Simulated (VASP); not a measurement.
# W (Im-3m) in VASP: settings compared

W is run at these levels: PBEsol, r2SCAN; tasks: single point.

Program: VASP 6.6.1. These are calculated values, not measurements. Logs are shortened: lines on timing, memory, paths and dates and some standing lists are left out, and cuts for length are marked.

## (1) The cell of the first run

It takes space group Im-3m (No. 229, cubic). Conventional cell: a = 3.154 Å, b = 3.154 Å, c = 3.154 Å, α = 90.00°, β = 90.00°, γ = 90.00°. W (site symmetry m-3m) has 14 W at 2.73 to 3.15 Å within 3.6 Å.

## (2) Single point, PBEsol

Input file INCAR:

```
PREC = Accurate
ENCUT = 500
EDIFF = 1E-6
ISMEAR = -1
SIGMA = 0.05
LREAL = F
LASPH = T
NELM = 120
ALGO = Normal
ISIF = 2
LWAVE = F
LCHARG = T
GGA = PS
LELF = T
LVHAR = T
NBANDS = 13
GGA_COMPAT = F
```

Input file KPOINTS:

```
regular mesh
0
Gamma
  13 13 13
```

Input file POSCAR:

```
W
1.0
   -1.5772470000      1.5772470000      1.5772470000
    1.5772470000     -1.5772470000      1.5772470000
    1.5772470000      1.5772470000     -1.5772470000
W
1
Direct
    0.0000000000      0.0000000000      0.0000000000
```

Potentials or basis: VASP PAW PBE potentials, release 64 (W_sv).

The run is started by

```sh
$ cat potpaw_PBE.64/W_sv/POTCAR > POTCAR
$ mpirun -np 1 vasp_std > vasp.out
```

OUTCAR:

```text
PREC = Accurate
   ENCUT = 500
   EDIFF = 1E-6
   ISMEAR = -1
   LREAL = F
   LASPH = T
   NELM = 120
   ISIF = 2
   GGA = PS

 ion  position               nearest neighbor table
   1  0.000  0.000  0.000-

  LATTYP: Found a body centered cubic cell.
 ALAT       =     3.1544940000

  Lattice vectors:

 A1 = (  -1.5772470000,   1.5772470000,   1.5772470000)
 A2 = (   1.5772470000,  -1.5772470000,   1.5772470000)
 A3 = (   1.5772470000,   1.5772470000,  -1.5772470000)

Analysis of symmetry for initial positions (statically):
=====================================================================
 Subroutine PRICEL returns:
 Original cell was already a primitive cell.

 Routine SETGRP: Setting up the symmetry group for a
 body centered cubic supercell.

 Subroutine GETGRP returns: Found 48 space group operations
 (whereof 48 operations were pure point group operations)
 out of a pool of 48 trial point group operations.

The static configuration has the point symmetry O_h .

Analysis of symmetry for dynamics (positions and initial velocities):
=====================================================================
 Subroutine PRICEL returns:
 Original cell was already a primitive cell.

 Routine SETGRP: Setting up the symmetry group for a
 body centered cubic supercell.

 Subroutine GETGRP returns: Found 48 space group operations
 (whereof 48 operations were pure point group operations)
 out of a pool of 48 trial point group operations.

The dynamic configuration has the point symmetry O_h .

 Subroutine INISYM returns: Found 48 space group operations
 (whereof 48 operations are pure point group operations),
 and found     1 'primitive' translations

----------------------------------------------------------------------------------------

                                     Primitive cell

  volume of cell :      15.6949

  direct lattice vectors                    reciprocal lattice vectors
    -1.577247000  1.577247000  1.577247000     0.000000000  0.317008053  0.317008053
     1.577247000 -1.577247000  1.577247000     0.317008053  0.000000000  0.317008053
     1.577247000  1.577247000 -1.577247000     0.317008053  0.317008053  0.000000000

  length of vectors
     2.731871940  2.731871940  2.731871940     0.448317087  0.448317087  0.448317087

  position of ions in fractional coordinates (direct lattice)
     0.000000000  0.000000000  0.000000000

  ion indices of the primitive-cell ions
   primitive index   ion index
                 1           1

----------------------------------------------------------------------------------------

 KPOINTS: regular mesh

Automatic generation of k-mesh.
 Grid dimensions read from file:
 generate k-points for:   13   13   13

 Generating k-lattice:

  Cartesian coordinates                     Fractional coordinates (reciprocal lattice)
     0.000000000  0.024385235  0.024385235     0.076923077  0.000000000  0.000000000
     0.024385235  0.000000000  0.024385235     0.000000000  0.076923077  0.000000000
     0.024385235  0.024385235  0.000000000     0.000000000  0.000000000  0.076923077

  Length of vectors
     0.034485930  0.034485930  0.034485930

  Shift w.r.t. Gamma in fractional coordinates (k-lattice)
     0.000000000  0.000000000  0.000000000

 Subroutine IBZKPT returns following result:
 ===========================================

 Found     84 irreducible k-points:

 Following reciprocal coordinates:
            Coordinates               Weight
  0.000000  0.000000  0.000000      1.000000
  0.076923  0.000000  0.000000     12.000000
  0.153846  0.000000  0.000000     12.000000
  0.230769  0.000000  0.000000     12.000000
  0.307692  0.000000  0.000000     12.000000
  0.384615  0.000000  0.000000     12.000000
[... 16 lines left out ...]
  0.153846  0.076923  0.076923     24.000000
  0.230769  0.076923  0.076923     24.000000
 [... further k-points ...]
   k-points           NKPTS =     84   k-points in BZ     NKDIM =     84   number of bands    NBANDS=     13
   number of dos      NEDOS =    301   number of ions     NIONS =      1
   total plane-waves  NPLWV =   8000
   dimension x,y,z NGX =    20 NGY =   20 NGZ =   20
   dimension x,y,z NGXF=    40 NGYF=   40 NGZF=   40
   ions per type =               1
   NGX,Y,Z   is equivalent  to a cutoff of  12.17, 12.17, 12.17 a.u.
   NGXF,Y,Z  is equivalent  to a cutoff of  24.34, 24.34, 24.34 a.u.
 SYSTEM =  unknown system
   PREC   = accura    normal or accurate (medium, high low for compatibility)
   ISTART =      0    job   : 0-new  1-cont  2-samecut
   ICHARG =      2    charge: 1-file 2-atom 10-const
   ISPIN  =      1    spin polarized calculation?
   LNONCOLLINEAR =      F non collinear calculations
   LSORBIT =      F    spin-orbit coupling
   LASPH  =      T    aspherical Exc in radial PAW
   ENCUT  =  500.0 eV  36.75 Ry    6.06 a.u.   4.98  4.98  4.98*2*pi/ulx,y,z
   NELM   =    120;   NELMIN=  2; NELMDL= -5     # of ELM steps
   EDIFF  = 0.1E-05   stopping-criterion for ELM
   LREAL  =      F    real-space projection
   EDIFFG = 0.1E-04   stopping-criterion for IOM
   NSW    =      0    number of steps for IOM
   IBRION =     -1    ionic relax: 0-MD 1-quasi-New 2-CG
   NFREE  =      0    steps in history (QN), initial steepest desc. (CG)
   ISIF   =      2    stress and relaxation
   ISYM   =      2    0-nonsym 1-usesym 2-fastsym
   POTIM  = 0.5000    time-step for ionic-motion
   TEBEG  =    0.0;   TEEND  =   0.0 temperature during run
   PSTRESS=    0.0 pullay stress
   NELECT =      14.0000    total number of electrons
   NUPDOWN=      -1.0000    fix difference up-down
   EMIN   =  10.00;   EMAX   =-10.00  energy-range for DOS
   EFERMI =   0.00;   METHOD = LEGACY
   ISMEAR =    -1;   SIGMA  =   0.05  broadening in eV -4-tet -1-fermi 0-gaus
   EFERMI_NEDOS =   21; number of points for ismear=-14 and -15
   IALGO  =     38    algorithm
   IMIX   =      4    mixing-type and parameters
     AMIX     =   0.40;   BMIX     =  1.00
     AMIX_MAG =   1.60;   BMIX_MAG =  1.00
  volume/ion in A,a.u.               =      15.69       105.91
  Fermi-wavevector in a.u.,A,eV,Ry     =   1.575909  2.978036 33.789922  2.483489
  Thomas-Fermi vector in A             =   2.676822
   LORBIT       =      0    0 simple, 1 ext, 2 COOP (PROOUT), +10 PAW based schemes
   GGA     = PS    functional components
   LHFCALC =     F    Hartree Fock is set to
   AEXX    =    0.0000 exact exchange contribution
   IVDW    =     0    specifies the selected vdW correction
   LEPSILON=     F    determine dielectric tensor
   LRPA    =     F    only Hartree local field effects (RPA)
 non-spin polarized calculation
  energy-cutoff  :      500.00
  volume of cell :       15.69
 maximum number of plane-waves:       414
   NGX =  9   NGY =  9   NGZ =  9

 number of electron      14.0000005 magnetization

 Free energy of the ion-electron system (eV)
  ---------------------------------------------------
  ext. energy  EPLUGINS =         0.00000000
  ---------------------------------------------------
  free energy    TOTEN  =       -13.82009528 eV

  energy without entropy =      -13.81844796  energy(sigma->0) =      -13.81927162

 E-fermi :  11.4650     XC(G=0): -13.8169

 val. band max:       11.3011374979   @ k =  -0.3077   0.3077   0.2308
 cond. band min:      11.4706112581   @ k =  -0.4615   0.4615   0.2308
 fundamental gap:      0.1694737602
 Fermi energy:        11.4649574512

 k-point     1 :       0.0000    0.0000    0.0000
  band No.  band energies     occupation
      1     -62.7109      2.00000
      2     -26.2539      2.00000
      3     -26.2539      2.00000
      4     -26.2539      2.00000
      5       1.7104      2.00000
      6      10.1695      2.00000
      7      10.1695      2.00000
      8      10.1695      2.00000
      9      13.6795      0.00000
     10      13.6795      0.00000
     11      25.9828      0.00000
     12      25.9828      0.00000
     13      25.9828      0.00000

 k-point     2 :       0.0769    0.0000    0.0000
  band No.  band energies     occupation
      1     -62.7030      2.00000
      2     -26.3369      2.00000
      3     -26.2797      2.00000
      4     -26.2543      2.00000
      5       1.9996      2.00000
      6       9.9942      2.00000
      7      10.1256      2.00000
      8      10.4499      2.00000
      9      13.4105      0.00000
     10      13.6820      0.00000
     11      26.2264      0.00000
     12      26.4741      0.00000
     13      26.6856      0.00000

 k-point     3 :       0.1538    0.0000    0.0000
  band No.  band energies     occupation
      1     -62.6808      2.00000
      2     -26.5622      2.00000
      3     -26.3505      2.00000
      4     -26.2555      2.00000
      5       2.8013      2.00000
      6       9.5432      2.00000
      7       9.9128      2.00000
      8      11.2737      1.95727
      9      13.0075      0.00000
     10      13.7148      0.00000
     11      26.7002      0.00000
     12      27.8673      0.00000
     13      28.1811      0.00000
[... 305 lines left out ...]
 k-point    23 :       0.1538    0.0769    0.0769
  band No.  band energies     occupation
      1     -62.6395      2.00000
      2     -26.9705      2.00000
      3     -26.4175      2.00000
      4     -26.3201      2.00000
      5       4.3726      2.00000
      6       8.7798      2.00000
      7       8.9562      2.00000
      8      13.2656      0.00000
      9      13.6812      0.00000
     10      13.7660      0.00000
     11      27.2337      0.00000
     12      28.3017      0.00000
     13      28.7256      0.00000

 k-point    24 :       0.2308    0.0769    0.0769
  band No.  band energies     occupation
      1     -62.6092      2.00000
      2     -27.2132      2.00000
      3     -26.5492      2.00000
      4     -26.3281      2.00000
      5       5.3406      2.00000
      6       8.2998      2.00000
      7       8.9927      2.00000
      8      13.4546      0.00000
      9      14.1007      0.00000
     10      15.4808      0.00000
     11      25.8513      0.00000
     12      26.2662      0.00000
     13      30.1081      0.00000

 [... further k-points ...]

------------------------ aborting loop because EDIFF is reached ----------------------------------------

  FORCE on cell =-STRESS in cart. coord.  units (eV):
  Direction    XX          YY          ZZ          XY          YZ          ZX
  --------------------------------------------------------------------------------------
  -------------------------------------------------------------------------------------
  Total        0.0281812      0.0281812      0.0281812      0.0000000      0.0000000     -0.0000000
  in kB        2.8768055      2.8768055      2.8768055      0.0000000      0.0000000     -0.0000000
  external PRESSURE =       2.8768055 kB  Pullay stress =       0.0000000 kB

 VOLUME and BASIS-vectors are now :
 -----------------------------------------------------------------------------
  energy-cutoff  :      500.00
  volume of cell :       15.69
      direct lattice vectors                 reciprocal lattice vectors
    -1.577247000  1.577247000  1.577247000     0.000000000  0.317008053  0.317008053
     1.577247000 -1.577247000  1.577247000     0.317008053  0.000000000  0.317008053
     1.577247000  1.577247000 -1.577247000     0.317008053  0.317008053  0.000000000

 POSITION                                       TOTAL-FORCE (eV/Angst)
 -----------------------------------------------------------------------------------
      0.00000      0.00000      0.00000        -0.000000     -0.000000     -0.000000
 -----------------------------------------------------------------------------------
    total drift:                                0.000000     -0.000000      0.000000

  FREE ENERGIE OF THE ION-ELECTRON SYSTEM (eV)
  ---------------------------------------------------
  free  energy   TOTEN  =       -13.8200952756 eV

  energy  without entropy=      -13.8184479620  energy(sigma->0) =      -13.81927162
```

It took 8.5 s on 1 thread of Intel Xeon (Emerald Rapids), shared host; peak memory 0.13 GiB.

Results:

| Quantity | Value |
| --- | --- |
| Free energy | -13.8201 eV |
| Pressure | 0.3 GPa |
| Band gap on the k mesh | zero (bands 7 and 8 overlap by 5.83 eV) |

Caveat: the PAW data sets were made with another functional, which shifts forces and pressure a little; spin-orbit coupling is left out, which moves the levels of the heavy elements.

## (3) Single point, r2SCAN

POSCAR is that of step 2.

Input file INCAR.step1:

```
  ALGO = Normal
  EDIFF = 1E-5
  ENCUT = 550
  GGA = PE
  GGA_COMPAT = False
  ISMEAR = -1
  LASPH = True
  LCHARG = False
  LREAL = False
  LWAVE = True
  NBANDS = 13
  NELM = 120
  PREC = Accurate
  SIGMA = 0.05
```

Input file INCAR.step2:

```
  ALGO = Normal
  EDIFF = 1E-6
  ENCUT = 550
  GGA_COMPAT = False
  ISIF = 2
  ISMEAR = -1
  ISTART = 1
  LASPH = True
  LCHARG = True
  LELF = True
  LMIXTAU = True
  LREAL = False
  LVHAR = True
  LWAVE = False
  METAGGA = R2SCAN
  NBANDS = 13
  NELM = 120
  PREC = Accurate
  SIGMA = 0.05
```

Input file KPOINTS:

```
k-points
0
Gamma
  13 13 13
```

Potentials or basis: VASP PAW PBE potentials, release 64 (W_sv).

The run is started by

```sh
$ cat potpaw_PBE.64/W_sv/POTCAR > POTCAR
$ cp INCAR.step1 INCAR
$ mpirun -np 1 vasp_std > vasp.out
$ cp INCAR.step2 INCAR
$ mpirun -np 1 vasp_std > vasp.out
```

Run time: 64 s. Hardware: 1 thread of Intel Xeon 8481C, shared host; peak memory 0.15 GiB.

It converged, with:

| Property | Result |
| --- | --- |
| Free energy | -51.3624 eV |
| Pressure | 5.4 GPa |
| Band gap on the k mesh | zero (bands 7 and 8 overlap by 6.02 eV) |

Levels at points of the mesh, in eV from the Fermi level:
| k point | band 5 | band 6 | band 7 | band 8 | band 9 | band 10 |
| --- | --- | --- | --- | --- | --- | --- |
| (0.00, 0.00, 0.00) | -10.22 | -1.34 | -1.34 | -1.34 | 2.55 | 2.55 |

Caveat: the cell stands under pressure; the PAW data sets were made with another functional, which shifts forces and pressure a little; spin-orbit coupling is left out, which moves the levels of the heavy elements.

The gap in the log of VASP goes by the Fermi energy; the results here count the filled bands.